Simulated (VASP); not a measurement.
Set up this calculation in VASP 6.6.1, as the native input.

* Task: relaxation of cell and atoms
* Functional: PBE
* Potentials or basis: VASP PAW PBE potentials, release 64 (Cd, Hg, S)
* Cutoff: 500 eV
* k mesh: 6 × 6 × 6
* Occupations: gaussian, width 0.1 eV
* Spin: no spin polarisation
* Dipole correction: no
* Further INCAR settings: ALGO = Normal; EDIFF = 1e-07; IBRION = 2; EDIFFG = -0.01; NSW = 100; ISIF = 3

The structure of CdHg3S4 lies in POSCAR:

```
CdHg3S4
1.0
    5.9840562877      0.0000000000      0.0000000000
    0.0000000000      5.9840562877      0.0000000000
    0.0000000000      0.0000000000      5.9840562877
Cd Hg S
1 3 4
Direct
    0.5000000000      0.5000000000      0.5000000000
    0.0000000000      0.0000000000      0.5000000000
    0.0000000000      0.5000000000      0.0000000000
    0.5000000000      0.0000000000      0.0000000000
    0.2519650093      0.2519650093      0.2519650093
    0.2519650093      0.7480349907      0.7480349907
    0.7480349907      0.2519650093      0.7480349907
    0.7480349907      0.7480349907      0.2519650093
```

The input as run:

INCAR

```
SYSTEM = CdHg3S4
  PREC = Accurate
  ENCUT = 500
  EDIFF = 1E-7
  ISMEAR = 0
  SIGMA = 0.1
  LREAL = .FALSE.
  LASPH = .TRUE.
  NELM = 120
  ALGO = Normal
  ISIF = 3
  LWAVE = .FALSE.
  LCHARG = .FALSE.
  GGA = PE
  IBRION = 2
  NSW = 100
  EDIFFG = -0.01
  GGA_COMPAT = .FALSE.
  NELMIN = 4
```

KPOINTS

```
Automatic mesh
0
G
  6 6 6
  0 0 0
```

Potentials or basis: VASP PAW PBE potentials, release 64 (Cd, Hg, S).

The run is started by

```console
$ cat potpaw_PBE.64/Cd/POTCAR potpaw_PBE.64/Hg/POTCAR potpaw_PBE.64/S/POTCAR > POTCAR
$ mpirun -np 1 vasp_std > vasp.out
```

It gave:

```
Relaxed volume                        : 26.80 Å³/atom
Relaxed cell                          : a = 5.985 Å, b = 5.985 Å, c = 5.985 Å, α = 90.00°, β = 90.00°, γ = 90.00°
Space group after relaxing (to 0.1 Å) : P-43m (No. 215)
Energy gained by relaxing             : 0.0 meV/atom
Ionic steps                           : 3
Pressure after relaxing               : 0.0 GPa
Band gap on the k mesh                : zero (filled and empty bands touch)
```

Caveat: semilocal functionals underestimate gaps, and a narrow one can read as zero; spin-orbit coupling is left out, which moves the levels of the heavy elements.

Run time: 4.2 min on 1 thread of Oxide Virtual Turin-like Processor, on a shared host, peak memory 0.4 GiB.
